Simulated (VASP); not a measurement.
Runs of VASP 6.6.1 on Pa2Te. The structure is that of space group Fm-3m (No. 225), or close to it. The cells are those of the table. 

| cell | gap on the mesh (eV) | pressure (GPa) | moment (μB) |
| --- | --- | --- | --- |
| a = 4.937 Å, angles 60.0°, 3 atoms | none | 1.3 | (b) |
| a = 4.951 Å, angles 60.0°, 3 atoms | none | 0.5 | 0.02 |
| a = 4.992 Å, angles 60.0°, 3 atoms | none | -1.7 | 0.00 |
| a = 4.960 Å, angles 60.0°, 3 atoms | none | (a) | 0.02 |

Alike in all rows: task single point; level PBEsol; potentials or basis VASP PAW PBE potentials, release 64 (Pa, Te); spin collinear; k mesh 8 × 8 × 8; cutoff (eV) 520; smearing gaussian 0.05 eV.

Task: Estimate the missing entries.

Result: (a) 0.0; (b) 0.01.

Caveats: the PAW data sets were made with another functional, which shifts forces and pressure a little; spin-orbit coupling is left out, which moves the levels of the heavy elements.

A k mesh can miss the band edges, and the runs leave out spin-orbit coupling on Pa, Te.

A gap of «none» marks levels without a gap at the run's occupations.

Timing: 4 timed runs behind this (PBEsol single point; inputs of 3 atoms) needed 91 s to 2.9 min of wall time each, on one MPI rank of Intel Xeon 6975P-C (Granite Rapids). Launch command: `mpirun -np 1 vasp_std > vasp.out`. The hosts were shared with other jobs.
